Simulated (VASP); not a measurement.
The system is TaF4.

```
Ta F
1.0
     3.55239    0.00000    0.00000
     0.00000    3.55239    0.00000
     0.00000    0.00000    6.22980
Ta F
1 4
Direct
  0.00000 0.00000 0.00000
  0.50000 0.00000 0.18232
  0.00000 0.50000 0.81768
  0.50000 0.00000 0.81768
  0.00000 0.50000 0.18232
```

This cell differs from its parent crystal: atoms taken out.

```yaml
Program: VASP 6.6.1
Task: relaxation of cell and atoms
Functional: PBE
Potentials_or_basis: VASP PAW PBE potentials, release 64 (Ta_sv_GW, F)
Cutoff: 700 eV
k_mesh: 6 × 6 × 4
Occupations: gaussian, width 0.1 eV
Spin: collinear spin
Starting_moments: "[0.55, 0.0, 0.0, 0.0, 0.0] μB"
```

At the start: pressure -0.3 GPa; volume 15.72 Å³/atom.

**Question.** Where does the relaxation end?

**Answer.** Over 15 steps the energy falls by 3.6 meV/atom and the volume is 14.36 Å³/atom (-8.6 %); space group P4/mmm (No. 123, to 0.1 Å) before and after; moment 1.00 μB per cell.

Step by step:
| step | energy change (eV) | largest force (eV/Å) | pressure (GPa) | volume (Å³) |
| --- | --- | --- | --- | --- |
| 1 | 0.0000 | 0.0292 | -0.32 | 78.62 |
| 2 | -0.0005 | 0.0843 | 0.29 | 78.26 |
| 3 | -0.0006 | 0.0460 | 0.11 | 78.38 |
| 4 | -0.0011 | 0.0480 | -0.10 | 78.36 |
| 5 | -0.0013 | 0.0497 | -0.25 | 78.35 |
| 6 | -0.0013 | 0.0537 | -0.55 | 78.32 |
| 7 | -0.0014 | 0.0511 | -0.35 | 78.34 |
| 8 | -0.0016 | 0.0505 | -0.38 | 78.27 |
| 9 | -0.0024 | 0.0483 | -0.36 | 78.08 |
| 10 | -0.0037 | 0.0444 | -0.40 | 77.69 |
| 11 | -0.0063 | 0.0392 | -0.43 | 76.92 |
| 12 | -0.0110 | 0.0373 | -0.44 | 75.37 |
| 13 | -0.0167 | 0.0669 | -0.26 | 72.27 |
| 14 | -0.0109 | 0.1423 | 0.54 | 70.79 |
| 15 | -0.0181 | 0.0006 | -0.04 | 71.82 |

Final structure:
```yaml
crystal:
  lattice:
    - [3.55292, 0.00000, 0.00000]
    - [0.00000, 3.55292, 0.00000]
    - [0.00000, 0.00000, 5.68967]
  atoms:
    - { symbol: Ta, position: [0.00000, 0.00000, 0.00000] }
    - { symbol: F, position: [0.50000, 0.00000, 0.19927] }
    - { symbol: F, position: [0.00000, 0.50000, 0.80073] }
    - { symbol: F, position: [0.50000, 0.00000, 0.80073] }
    - { symbol: F, position: [0.00000, 0.50000, 0.19927] }
```

Caveat: the cell differs from its parent crystal (atoms taken out).

Timing: the PBE cell relaxation behind this (5 atoms in its input) needed 18 min of wall time on one MPI rank of Intel Xeon 6975P-C (Granite Rapids). Command: `mpirun -np 1 vasp_std > vasp.out`. The host was shared with other jobs.
